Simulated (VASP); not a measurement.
# MgC2 (P4_2/mnm) in VASP: notebook, part 2 of 2

VASP 6.6.1. The steps go on from the part before.

## Step 4: Single point, PBE

This run uses another cell than the first one, of 12.76 Å³/atom.

The input, INCAR:

```
PREC = Accurate
ENCUT = 600
EDIFF = 1E-6
ISMEAR = 1
SIGMA = 0.02
LREAL = False
LASPH = True
NELM = 120
ALGO = Normal
ISIF = 2
LWAVE = False
LCHARG = True
GGA = PE
LELF = True
LVHAR = True
NBANDS = 19
GGA_COMPAT = False
```

The input, KPOINTS:

```
regular mesh
0
Gamma
  4 4 4
```

The input, POSCAR:

```
MgC2
1.0
    3.9275082633      0.0000000000      0.0000000000
    0.0000000000      3.9275082633      0.0000000000
    0.0000000000      0.0000000000      4.9628204903
Mg C
2 4
Direct
    0.0000000000      0.0000000000      0.0000000000
    0.5000000000      0.5000000000      0.5000000000
    0.3877623058      0.3877623058      0.0000000000
    0.1122376942      0.8877623058      0.5000000000
    0.6122376942      0.6122376942      0.0000000000
    0.8877623058      0.1122376942      0.5000000000
```

Potentials or basis: VASP PAW PBE potentials, release 64 (Mg, C).

Started as:

```console
> cat potpaw_PBE.64/Mg/POTCAR potpaw_PBE.64/C/POTCAR > POTCAR
> mpirun -np 1 vasp_std > vasp.out
```

OUTCAR:

```text
PREC = Accurate
   ENCUT = 600
   EDIFF = 1E-6
   ISMEAR = 1
   LREAL = False
   LASPH = True
   NELM = 120
   ISIF = 2
   GGA = PE

 ion  position               nearest neighbor table
   1  0.000  0.000  0.000-   3 2.15   5 2.15   4 2.56   6 2.56   4 2.56   6 2.56   5 2.85   5 2.85
                             3 2.85   3 2.85
   2  0.500  0.500  0.500-   4 2.15   6 2.15   5 2.56   3 2.56   3 2.56   5 2.56   4 2.85   6 2.85
                             4 2.85   6 2.85
   3  0.388  0.388  0.000-   5 1.25   1 2.15   2 2.56   2 2.56   1 2.85   1 2.85
   4  0.112  0.888  0.500-   6 1.25   2 2.15   1 2.56   1 2.56   2 2.85   2 2.85
   5  0.612  0.612  0.000-   3 1.25   1 2.15   2 2.56   2 2.56   1 2.85   1 2.85
   6  0.888  0.112  0.500-   4 1.25   2 2.15   1 2.56   1 2.56   2 2.85   2 2.85

  LATTYP: Found a simple tetragonal cell.
 ALAT       =     3.9275082633
 C/A-ratio  =     1.2636053593

  Lattice vectors:

 A1 = (   3.9275082633,   0.0000000000,   0.0000000000)
 A2 = (   0.0000000000,   3.9275082633,   0.0000000000)
 A3 = (   0.0000000000,   0.0000000000,   4.9628204903)

Analysis of symmetry for initial positions (statically):
=====================================================================
 Subroutine PRICEL returns:
 Original cell was already a primitive cell.

 Routine SETGRP: Setting up the symmetry group for a
 simple tetragonal supercell.

 Subroutine GETGRP returns: Found 16 space group operations
 (whereof  8 operations were pure point group operations)
 out of a pool of 16 trial point group operations.

The static configuration has the point symmetry D_2h.
 The point group associated with its full space group is D_4h.

Analysis of symmetry for dynamics (positions and initial velocities):
=====================================================================
 Subroutine PRICEL returns:
 Original cell was already a primitive cell.

 Routine SETGRP: Setting up the symmetry group for a
 simple tetragonal supercell.

 Subroutine GETGRP returns: Found 16 space group operations
 (whereof  8 operations were pure point group operations)
 out of a pool of 16 trial point group operations.

The dynamic configuration has the point symmetry D_2h.
 The point group associated with its full space group is D_4h.

 Subroutine INISYM returns: Found 16 space group operations
 (whereof  8 operations are pure point group operations),
 and found     1 'primitive' translations

----------------------------------------------------------------------------------------

                                     Primitive cell

  volume of cell :      76.5531

  direct lattice vectors                    reciprocal lattice vectors
     3.927508263  0.000000000  0.000000000     0.254614359  0.000000000  0.000000000
     0.000000000  3.927508263  0.000000000     0.000000000  0.254614359  0.000000000
     0.000000000  0.000000000  4.962820490     0.000000000  0.000000000  0.201498322

  length of vectors
     3.927508263  3.927508263  4.962820490     0.254614359  0.254614359  0.201498322

  position of ions in fractional coordinates (direct lattice)
     0.000000000  0.000000000  0.000000000
     0.500000000  0.500000000  0.500000000
     0.387762306  0.387762306  0.000000000
     0.112237694  0.887762306  0.500000000
[... 42 lines left out ...]
  0.500000  0.000000  0.000000      2.000000
  0.250000  0.250000  0.000000      4.000000
  0.500000  0.250000  0.000000      4.000000
  0.500000  0.500000  0.000000      1.000000
[... 10 lines left out ...]
  0.500000  0.250000  0.500000      4.000000
  0.500000  0.500000  0.500000      1.000000
   k-points           NKPTS =     18   k-points in BZ     NKDIM =     18   number of bands    NBANDS=     19
   number of dos      NEDOS =    301   number of ions     NIONS =      6
   total plane-waves  NPLWV =  40960
   dimension x,y,z NGX =    32 NGY =   32 NGZ =   40
   dimension x,y,z NGXF=    64 NGYF=   64 NGZF=   80
   ions per type =               2   4
   NGX,Y,Z   is equivalent  to a cutoff of  13.55, 13.55, 13.40 a.u.
   NGXF,Y,Z  is equivalent  to a cutoff of  27.09, 27.09, 26.80 a.u.
 SYSTEM =  unknown system
   PREC   = accura    normal or accurate (medium, high low for compatibility)
   ISTART =      0    job   : 0-new  1-cont  2-samecut
   ICHARG =      2    charge: 1-file 2-atom 10-const
   ISPIN  =      1    spin polarized calculation?
   LNONCOLLINEAR =      F non collinear calculations
   LSORBIT =      F    spin-orbit coupling
   LASPH  =      T    aspherical Exc in radial PAW
   ENCUT  =  600.0 eV  44.10 Ry    6.64 a.u.   7.84  7.84  9.91*2*pi/ulx,y,z
   NELM   =    120;   NELMIN=  2; NELMDL= -5     # of ELM steps
   EDIFF  = 0.1E-05   stopping-criterion for ELM
   LREAL  =      F    real-space projection
   EDIFFG = 0.1E-04   stopping-criterion for IOM
   NSW    =      0    number of steps for IOM
   IBRION =     -1    ionic relax: 0-MD 1-quasi-New 2-CG
   NFREE  =      0    steps in history (QN), initial steepest desc. (CG)
   ISIF   =      2    stress and relaxation
   ISYM   =      2    0-nonsym 1-usesym 2-fastsym
   POTIM  = 0.5000    time-step for ionic-motion
   TEBEG  =    0.0;   TEEND  =   0.0 temperature during run
   PSTRESS=    0.0 pullay stress
   NELECT =      20.0000    total number of electrons
   NUPDOWN=      -1.0000    fix difference up-down
   EMIN   =  10.00;   EMAX   =-10.00  energy-range for DOS
   EFERMI =   0.00;   METHOD = LEGACY
   ISMEAR =     1;   SIGMA  =   0.02  broadening in eV -4-tet -1-fermi 0-gaus
   EFERMI_NEDOS =   21; number of points for ismear=-14 and -15
   IALGO  =     38    algorithm
   IMIX   =      4    mixing-type and parameters
     AMIX     =   0.40;   BMIX     =  1.00
     AMIX_MAG =   1.60;   BMIX_MAG =  1.00
  volume/ion in A,a.u.               =      12.76        86.10
  Fermi-wavevector in a.u.,A,eV,Ry     =   1.046559  1.977711 14.902280  1.095287
  Thomas-Fermi vector in A             =   2.181403
   LORBIT       =      0    0 simple, 1 ext, 2 COOP (PROOUT), +10 PAW based schemes
   GGA     = PE    functional components
   LHFCALC =     F    Hartree Fock is set to
   AEXX    =    0.0000 exact exchange contribution
   IVDW    =     0    specifies the selected vdW correction
   LEPSILON=     F    determine dielectric tensor
   LRPA    =     F    only Hartree local field effects (RPA)
 non-spin polarized calculation
 Methfessel and Paxton  Order N= 1 SIGMA  =   0.02
  energy-cutoff  :      600.00
  volume of cell :       76.55
 maximum number of plane-waves:      2568
 NGX is ok and might be reduce to    32

 number of electron      20.0000001 magnetization

 Free energy of the ion-electron system (eV)
  ---------------------------------------------------
  ext. energy  EPLUGINS =         0.00000000
  ---------------------------------------------------
  free energy    TOTEN  =       -37.37809713 eV

  energy without entropy =      -37.37813336  energy(sigma->0) =      -37.37810921

 E-fermi :   1.2183     XC(G=0):  -9.5718

 val. band max:        1.2014830166   @ k =   0.5000   0.5000   0.5000
 cond. band min:       3.7731661768   @ k =   0.0000   0.0000   0.0000
 fundamental gap:      2.5716831602
 Fermi energy:         1.2183206609

 k-point     1 :       0.0000    0.0000    0.0000
  band No.  band energies     occupation
      1     -11.7750      2.00000
      2     -10.8828      2.00000
      3      -2.3157      2.00000
      4      -1.8202      2.00000
      5      -1.8202      2.00000
      6      -1.8200      2.00000
[... 373 lines left out ...]
      6      -1.5279      2.00000
[... 11 lines left out ...]
     18      11.7622      0.00000
     19      11.8194      0.00000

------------------------ aborting loop because EDIFF is reached ----------------------------------------

  FORCE on cell =-STRESS in cart. coord.  units (eV):
  Direction    XX          YY          ZZ          XY          YZ          ZX
  --------------------------------------------------------------------------------------
  -------------------------------------------------------------------------------------
  Total        1.1036007      1.1036007      0.2433500      0.0000000      0.0000000      0.0000000
  in kB       23.0972221     23.0972221      5.0930644      0.0000000      0.0000000      0.0000000
  external PRESSURE =      17.0958362 kB  Pullay stress =       0.0000000 kB

 VOLUME and BASIS-vectors are now :
 -----------------------------------------------------------------------------
  energy-cutoff  :      600.00
  volume of cell :       76.55
      direct lattice vectors                 reciprocal lattice vectors
     3.927508263  0.000000000  0.000000000     0.254614359  0.000000000  0.000000000
     0.000000000  3.927508263  0.000000000     0.000000000  0.254614359  0.000000000
     0.000000000  0.000000000  4.962820490     0.000000000  0.000000000  0.201498322

 POSITION                                       TOTAL-FORCE (eV/Angst)
 -----------------------------------------------------------------------------------
      0.00000      0.00000      0.00000         0.000000      0.000000      0.000000
      1.96375      1.96375      2.48141         0.000000      0.000000      0.000000
      1.52294      1.52294      0.00000        -0.418721     -0.418721     -0.000000
      0.44081      3.48669      2.48141         0.418721     -0.418721     -0.000000
      2.40457      2.40457      0.00000         0.418721      0.418721      0.000000
      3.48669      0.44081      2.48141        -0.418721      0.418721      0.000000
 -----------------------------------------------------------------------------------
    total drift:                                0.000000      0.000000     -0.000000

  FREE ENERGIE OF THE ION-ELECTRON SYSTEM (eV)
  ---------------------------------------------------
  free  energy   TOTEN  =       -37.3780971277 eV

  energy  without entropy=      -37.3781333646  energy(sigma->0) =      -37.37810921
```

stdout:

```text
POSCAR found type information on POSCAR MgC
 POSCAR found :  2 types and       6 ions
 scaLAPACK will be used
 LDA part: xc-table for (Slater+PW92), standard interpolation
 POSCAR, INCAR and KPOINTS ok, starting setup
 FFT: planning ... GRIDC
 FFT: planning ... GRID_SOFT
 FFT: planning ... GRID
 WAVECAR not read
 entering main loop
```

Wall time 25 s (1 thread of Intel Xeon 8481C, shared host); peak memory 0.2 GiB.

Results:

```yaml
Free_energy: -37.3781 eV
Pressure: 1.7 GPa
Largest_force: 0.592 eV/Å
Band_gap_on_the_k_mesh: 2.57 eV (least direct gap 2.97 eV)
```

Forces in eV/Å, atoms in the order of the input:
```
Mg   0.000  0.000  0.000
Mg   0.000  0.000  0.000
C   -0.419 -0.419  0.000
C    0.419 -0.419  0.000
C    0.419  0.419  0.000
C   -0.419  0.419  0.000
```

A k mesh can miss the band edges.

## Step 5: The runs side by side

```csv
cell,k mesh,gap on the mesh (eV),pressure (GPa),largest force (eV/Å)
"a = 3.947, b = 3.947, c = 4.988 Å, 6 atoms",4 × 4 × 4,2.59,-0.1,0.18
"a = 3.947, b = 3.947, c = 4.988 Å, 6 atoms",4 × 4 × 5,2.65,-0.1,0.18
"a = 3.928, b = 3.928, c = 4.963 Å, 6 atoms",4 × 4 × 4,2.57,1.7,0.59
```

Alike in all rows: task single point; level PBE; potentials or basis VASP PAW PBE potentials, release 64 (Mg, C); no spin polarisation; cutoff (eV) 600; smearing methfessel-paxton 0.02 eV.

Absolute energies hang on the potentials; compare differences alone.
